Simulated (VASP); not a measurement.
Runs of VASP 6.6.1 on Au. The structure is that of space group Fm-3m (No. 225), or close to it. The cells are those of the table. 

```tsv
cell	gap on the mesh (eV)	pressure (GPa)
a = 2.432 Å, angles 60.0°, 1 atom	none	373.6
a = 2.677 Å, angles 60.0°, 1 atom	none	75.2
a = 2.784 Å, angles 60.0°, 1 atom	none	(b)
a = 2.560 Å, angles 60.0°, 1 atom	none	(a)
a = 2.884 Å, angles 60.0°, 1 atom	none	0.3
```

Alike in all rows: task single point; level PBEsol; potentials or basis VASP PAW PBE potentials, release 64 (Au); no spin polarisation; k mesh 22 × 22 × 22; cutoff (eV) 500; smearing gaussian 0.05 eV.

Fill in the values left out.

(a) 173.1; (b) 25.6.

Caveats: the PAW data sets were made with another functional, which shifts forces and pressure a little; spin-orbit coupling is left out, which moves the levels of the heavy elements; the cell stands under pressure (at least some runs).

A k mesh can miss the band edges, and the runs leave out spin-orbit coupling on Au.

A gap of «none» marks levels without a gap at the run's occupations.

Timing: 5 timed runs behind this (PBEsol single point) took 32 to 66 s of wall time each (median 37 s), on one MPI rank of Intel Xeon (Emerald Rapids) or Intel Xeon 8481C. Launch command: `mpirun -np 1 vasp_std > vasp.out`. The hosts were shared with other jobs.
